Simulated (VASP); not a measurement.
# Te2Mo (r_r1.a) in VASP: single point with PBEsol+D4

Aim: the single point of Te2Mo (r_r1.a) with PBEsol+D4.

Program: VASP 6.6.1. These are calculated values, not measurements. Logs are shortened: lines on timing, memory, paths and dates and some standing lists are left out, and cuts for length are marked.

### 1 The cell of the first run

The cell holds a slab with vacuum, 3 atoms: a = 3.435 Å, b = 3.435 Å, c = 25.160 Å, α = 90.00°, β = 90.00°, γ = 120.00°.

### 2 Single point, PBEsol+D4

INCAR

```
  ALGO = Normal
  DIPOL = 0.5 0.5 0.375
  EDIFF = 1E-6
  ENCUT = 400
  GGA = PS
  GGA_COMPAT = F
  IDIPOL = 3
  ISIF = 2
  ISMEAR = 0
  IVDW = 13
  LASPH = T
  LCHARG = F
  LDIPOL = T
  LREAL = F
  LWAVE = F
  NBANDS = 20
  NELM = 120
  NELMDL = -8
  PREC = Accurate
  SIGMA = 0.04
```

KPOINTS

```
k-points
0
Gamma
  12 12 1
```

POSCAR

```
Te2Mo
1.0
    3.4345209457      0.0000000000      0.0000000000
   -1.7172604729      2.9743823888      0.0000000000
    0.0000000000      0.0000000000     25.1600000000
Te Mo
2 1
Direct
    0.6666666667      0.3333333333      0.3026242697
    0.6666666667      0.3333333333      0.4473790453
    0.3333333333      0.6666666667      0.3749577585
```

Potentials or basis: VASP PAW PBE potentials, release 64 (Te, Mo_sv).

Started as:

```console
$ cat potpaw_PBE.64/Te/POTCAR potpaw_PBE.64/Mo_sv/POTCAR > POTCAR
$ mpirun -np 1 vasp_std > vasp.out
```

OUTCAR:

```text
EDIFF = 1E-6
   ENCUT = 400
   GGA = PS
   ISIF = 2
   ISMEAR = 0
   IVDW = 13
   LASPH = T
   LREAL = F
   NELM = 120
   NELMDL = -8
   PREC = Accurate

 ion  position               nearest neighbor table
   1  0.667  0.333  0.303-   3 2.69   3 2.69   3 2.69   2 3.64
   2  0.667  0.333  0.447-   3 2.69   3 2.69   3 2.69   1 3.64
   3  0.333  0.667  0.375-   1 2.69   1 2.69   1 2.69   2 2.69   2 2.69   2 2.69

  LATTYP: Found a hexagonal cell.
 ALAT       =     3.4345209457
 C/A-ratio  =     7.3256213597

  Lattice vectors:

 A1 = (   3.4345209457,   0.0000000000,   0.0000000000)
 A2 = (  -1.7172604729,   2.9743823888,   0.0000000000)
 A3 = (   0.0000000000,   0.0000000000,  25.1600000000)

Analysis of symmetry for initial positions (statically):
=====================================================================
 Subroutine PRICEL returns:
 Original cell was already a primitive cell.

 Routine SETGRP: Setting up the symmetry group for a
 hexagonal supercell.

 Subroutine GETGRP returns: Found  6 space group operations
 (whereof  6 operations were pure point group operations)
 out of a pool of 24 trial point group operations.

The static configuration has the point symmetry C_3v.

Analysis of symmetry for dynamics (positions and initial velocities):
=====================================================================
 Subroutine PRICEL returns:
 Original cell was already a primitive cell.

 Routine SETGRP: Setting up the symmetry group for a
 hexagonal supercell.

 Subroutine GETGRP returns: Found  6 space group operations
 (whereof  6 operations were pure point group operations)
 out of a pool of 24 trial point group operations.

The dynamic configuration has the point symmetry C_3v.

 Subroutine INISYM returns: Found  6 space group operations
 (whereof  6 operations are pure point group operations),
 and found     1 'primitive' translations

----------------------------------------------------------------------------------------

                                     Primitive cell

  volume of cell :     257.0240

  direct lattice vectors                    reciprocal lattice vectors
     3.434520946  0.000000000  0.000000000     0.291161421  0.168102125  0.000000000
    -1.717260473  2.974382389  0.000000000     0.000000000  0.336204250  0.000000000
     0.000000000  0.000000000 25.160000000     0.000000000  0.000000000  0.039745628

  length of vectors
     3.434520946  3.434520946 25.160000000     0.336204250  0.336204250  0.039745628

  position of ions in fractional coordinates (direct lattice)
     0.666666667  0.333333333  0.302624270
     0.666666667  0.333333333  0.447379045
     0.333333333  0.666666667  0.374957759

  ion indices of the primitive-cell ions
   primitive index   ion index
                 1           1
                 2           2
                 3           3

----------------------------------------------------------------------------------------

 KPOINTS: k-points

Automatic generation of k-mesh.
 Grid dimensions read from file:
 generate k-points for:   12   12    1

 Generating k-lattice:

  Cartesian coordinates                     Fractional coordinates (reciprocal lattice)
     0.024263452  0.014008510  0.000000000     0.083333333  0.000000000  0.000000000
     0.000000000  0.028017021  0.000000000     0.000000000  0.083333333  0.000000000
     0.000000000  0.000000000  0.039745628     0.000000000  0.000000000  1.000000000

  Length of vectors
     0.028017021  0.028017021  0.039745628

  Shift w.r.t. Gamma in fractional coordinates (k-lattice)
     0.000000000  0.000000000  0.000000000

 Subroutine IBZKPT returns following result:
 ===========================================

 Found     19 irreducible k-points:

 Following reciprocal coordinates:
            Coordinates               Weight
  0.000000  0.000000  0.000000      1.000000
  0.083333  0.000000  0.000000      6.000000
  0.166667  0.000000  0.000000      6.000000
  0.250000  0.000000  0.000000      6.000000
  0.333333  0.000000  0.000000      6.000000
  0.416667  0.000000  0.000000      6.000000
[... 11 lines left out ...]
  0.333333  0.250000  0.000000     12.000000
  0.333333  0.333333  0.000000      2.000000
   k-points           NKPTS =     19   k-points in BZ     NKDIM =     19   number of bands    NBANDS=     20
   number of dos      NEDOS =    301   number of ions     NIONS =      3
   total plane-waves  NPLWV =  96768
   dimension x,y,z NGX =    24 NGY =   24 NGZ =  168
   dimension x,y,z NGXF=    48 NGYF=   48 NGZF=  336
   ions per type =               2   1
   NGX,Y,Z   is equivalent  to a cutoff of  11.62, 11.62, 11.10 a.u.
   NGXF,Y,Z  is equivalent  to a cutoff of  23.23, 23.23, 22.20 a.u.
 SYSTEM =  unknown system
   PREC   = accura    normal or accurate (medium, high low for compatibility)
   ISTART =      0    job   : 0-new  1-cont  2-samecut
   ICHARG =      2    charge: 1-file 2-atom 10-const
   ISPIN  =      1    spin polarized calculation?
   LNONCOLLINEAR =      F non collinear calculations
   LSORBIT =      F    spin-orbit coupling
   LASPH  =      T    aspherical Exc in radial PAW
   ENCUT  =  400.0 eV  29.40 Ry    5.42 a.u.   5.60  5.60 41.03*2*pi/ulx,y,z
   NELM   =    120;   NELMIN=  2; NELMDL= -8     # of ELM steps
   EDIFF  = 0.1E-05   stopping-criterion for ELM
   LREAL  =      F    real-space projection
   EDIFFG = 0.1E-04   stopping-criterion for IOM
   NSW    =      0    number of steps for IOM
   IBRION =     -1    ionic relax: 0-MD 1-quasi-New 2-CG
   NFREE  =      0    steps in history (QN), initial steepest desc. (CG)
   ISIF   =      2    stress and relaxation
   ISYM   =      2    0-nonsym 1-usesym 2-fastsym
   POTIM  = 0.5000    time-step for ionic-motion
   TEBEG  =    0.0;   TEEND  =   0.0 temperature during run
   PSTRESS=    0.0 pullay stress
   NELECT =      26.0000    total number of electrons
   NUPDOWN=      -1.0000    fix difference up-down
   EMIN   =  10.00;   EMAX   =-10.00  energy-range for DOS
   EFERMI =   0.00;   METHOD = LEGACY
   ISMEAR =     0;   SIGMA  =   0.04  broadening in eV -4-tet -1-fermi 0-gaus
   EFERMI_NEDOS =   21; number of points for ismear=-14 and -15
   IALGO  =     38    algorithm
   IMIX   =      4    mixing-type and parameters
     AMIX     =   0.40;   BMIX     =  1.00
     AMIX_MAG =   1.60;   BMIX_MAG =  1.00
  volume/ion in A,a.u.               =      85.67       578.16
  Fermi-wavevector in a.u.,A,eV,Ry     =   0.762795  1.441474  7.916643  0.581857
  Thomas-Fermi vector in A             =   1.862336
   LORBIT       =      0    0 simple, 1 ext, 2 COOP (PROOUT), +10 PAW based schemes
   GGA     = PS    functional components
   LHFCALC =     F    Hartree Fock is set to
   AEXX    =    0.0000 exact exchange contribution
   IVDW    =    13    specifies the selected vdW correction
   LEPSILON=     F    determine dielectric tensor
   LRPA    =     F    only Hartree local field effects (RPA)
 non-spin polarized calculation
 Gauss-broadening in eV      SIGMA  =   0.04
  energy-cutoff  :      400.00
  volume of cell :      257.02
 maximum number of plane-waves:      4727
 NGX is ok and might be reduce to    24
   NGX = 11   NGY = 11   NGZ = 83

 dipolmoment           0.000000      0.000000      0.000000 electrons x Angstroem

 number of electron      25.9999997 magnetization

 dipolmoment           0.000000      0.000000     -0.000173 electrons x Angstroem

 Free energy of the ion-electron system (eV)
  ---------------------------------------------------
  ext. energy  EPLUGINS =         0.00000000
  ---------------------------------------------------
  free energy    TOTEN  =       -19.59240283 eV

  energy without entropy =      -19.59240283  energy(sigma->0) =      -19.59240283

 E-fermi :  -0.8638     XC(G=0):  -3.4493

 val. band max:       -1.1665357805   @ k =   0.3333   0.3333   0.0000
 cond. band min:       0.0900401271   @ k =   0.2500   0.1667   0.0000
 fundamental gap:      1.2565759076
 Fermi energy:        -0.8638090693

 k-point     1 :       0.0000    0.0000    0.0000
  band No.  band energies     occupation
      1     -61.6501      2.00000
      2     -35.9051      2.00000
      3     -35.6970      2.00000
      4     -35.6970      2.00000
      5     -14.1394      2.00000
      6     -13.1930      2.00000
[... 12 lines left out ...]
     19       3.3451      0.00000
     20       3.8676      0.00000

 k-point     2 :       0.0833    0.0000    0.0000
  band No.  band energies     occupation
      1     -61.6492      2.00000
      2     -35.9025      2.00000
      3     -35.7086      2.00000
      4     -35.6997      2.00000
      5     -14.0318      2.00000
      6     -13.1167      2.00000
[... 12 lines left out ...]
     19       3.4703      0.00000
     20       3.9937      0.00000

 k-point     3 :       0.1667    0.0000    0.0000
  band No.  band energies     occupation
      1     -61.6466      2.00000
      2     -35.8954      2.00000
      3     -35.7401      2.00000
      4     -35.7070      2.00000
      5     -13.7176      2.00000
      6     -12.8942      2.00000
[... 12 lines left out ...]
     19       3.8333      0.00000
     20       4.3386      0.00000

 k-point     4 :       0.2500    0.0000    0.0000
  band No.  band energies     occupation
      1     -61.6431      2.00000
      2     -35.8858      2.00000
      3     -35.7826      2.00000
      4     -35.7169      2.00000
      5     -13.2269      2.00000
      6     -12.5487      2.00000
[... 12 lines left out ...]
     19       4.4010      0.00000
     20       4.8957      0.00000

 k-point     5 :       0.3333    0.0000    0.0000
  band No.  band energies     occupation
      1     -61.6397      2.00000
      2     -35.8762      2.00000
      3     -35.8249      2.00000
      4     -35.7268      2.00000
      5     -12.6261      2.00000
      6     -12.1339      2.00000
[... 12 lines left out ...]
     19       4.8291      0.00000
     20       4.9215      0.00000

 k-point     6 :       0.4167    0.0000    0.0000
  band No.  band energies     occupation
      1     -61.6371      2.00000
      2     -35.8692      2.00000
      3     -35.8556      2.00000
      4     -35.7340      2.00000
      5     -12.0611      2.00000
      6     -11.7609      2.00000
[... 12 lines left out ...]
     19       4.7979      0.00000
     20       5.2225      0.00000

 k-point     7 :       0.5000    0.0000    0.0000
  band No.  band energies     occupation
      1     -61.6362      2.00000
      2     -35.8669      2.00000
      3     -35.8667      2.00000
      4     -35.7367      2.00000
      5     -11.8073      2.00000
      6     -11.6020      2.00000
[... 12 lines left out ...]
     19       4.8114      0.00000
     20       5.5674      0.00000
[... 162 lines left out ...]
 k-point    15 :       0.3333    0.1667    0.0000
  band No.  band energies     occupation
      1     -61.6362      2.00000
      2     -35.8666      2.00000
      3     -35.8455      2.00000
      4     -35.7583      2.00000
      5     -11.8738      2.00000
      6     -11.6218      2.00000
[... 12 lines left out ...]
     19       5.7221      0.00000
     20       5.7965      0.00000

 k-point    16 :       0.4167    0.1667    0.0000
  band No.  band energies     occupation
      1     -61.6354      2.00000
      2     -35.8644      2.00000
      3     -35.8530      2.00000
      4     -35.7629      2.00000
      5     -11.6488      2.00000
      6     -11.4771      2.00000
[... 12 lines left out ...]
     19       5.7520      0.00000
     20       6.0155      0.00000

 k-point    17 :       0.2500    0.2500    0.0000
  band No.  band energies     occupation
      1     -61.6362      2.00000
      2     -35.8667      2.00000
      3     -35.8355      2.00000
      4     -35.7686      2.00000
      5     -11.8949      2.00000
      6     -11.6282      2.00000
[... 12 lines left out ...]
     19       5.3508      0.00000
     20       5.8441      0.00000

 k-point    18 :       0.3333    0.2500    0.0000
  band No.  band energies     occupation
      1     -61.6349      2.00000
      2     -35.8631      2.00000
      3     -35.8378      2.00000
      4     -35.7855      2.00000
      5     -11.5575      2.00000
      6     -11.4019      2.00000
[... 12 lines left out ...]
     19       4.9104      0.00000
     20       5.9755      0.00000

 k-point    19 :       0.3333    0.3333    0.0000
  band No.  band energies     occupation
      1     -61.6345      2.00000
      2     -35.8619      2.00000
      3     -35.8254      2.00000
      4     -35.8050      2.00000
      5     -11.4360      2.00000
      6     -11.3157      2.00000
[... 12 lines left out ...]
     19       4.1063      0.00000
     20       6.1571      0.00000

------------------------ aborting loop because EDIFF is reached ----------------------------------------

 vacuum level on the upper side and lower side of the slab       (xc-potential included)        -0.010        -0.007

  DFT-D4 for vdW energy calculation

  Edisp (eV):   -0.69771

  FORCE on cell =-STRESS in cart. coord.  units (eV):
  Direction    XX          YY          ZZ          XY          YZ          ZX
  --------------------------------------------------------------------------------------
  -------------------------------------------------------------------------------------
  Total       0.57835     0.57835     0.03175    -0.00000     0.00000     0.00000
  in kB       3.60517     3.60517     0.19790    -0.00000     0.00000     0.00000
  external pressure =        2.47 kB  Pullay stress =        0.00 kB

 VOLUME and BASIS-vectors are now :
 -----------------------------------------------------------------------------
  energy-cutoff  :      400.00
  volume of cell :      257.02
      direct lattice vectors                 reciprocal lattice vectors
     3.434520946  0.000000000  0.000000000     0.291161421  0.168102125  0.000000000
    -1.717260473  2.974382389  0.000000000     0.000000000  0.336204250  0.000000000
     0.000000000  0.000000000 25.160000000     0.000000000  0.000000000  0.039745628

 POSITION                                       TOTAL-FORCE (eV/Angst)
 -----------------------------------------------------------------------------------
      1.71726      0.99146      7.61403         0.000000      0.000000     -0.047030
      1.71726      0.99146     11.25606         0.000000     -0.000000      0.021549
     -0.00000      1.98292      9.43394        -0.000000      0.000000      0.025482
 -----------------------------------------------------------------------------------
    total drift:                                0.000000     -0.000000     -0.000030

  FREE ENERGIE OF THE ION-ELECTRON SYSTEM (eV)
  ---------------------------------------------------
  free  energy   TOTEN  =       -20.2901112876 eV

  energy  without entropy=      -20.2901112876  energy(sigma->0) =      -20.29011129

 vacuum level on the upper side and lower side of the slab         3.708         3.711
```

Run time: 2.1 min. Hardware: 1 thread of Intel Xeon 6975P-C, shared host; peak memory 0.32 GiB.

Results:

```
Free energy                : -20.2901 eV
Largest force              : 0.047 eV/Å
Band gap on the k mesh     : 1.26 eV, indirect (least direct gap 1.35 eV)
Dispersion energy per atom : -0.233 eV
```

Forces on the atoms (eV/Å):
```
Te   0.000  0.000 -0.047
Te   0.000  0.000  0.022
Mo   0.000  0.000  0.025
```

Caveat: the PAW data sets were made with another functional, which shifts forces and pressure a little; spin-orbit coupling is left out, which moves the levels of the heavy elements.
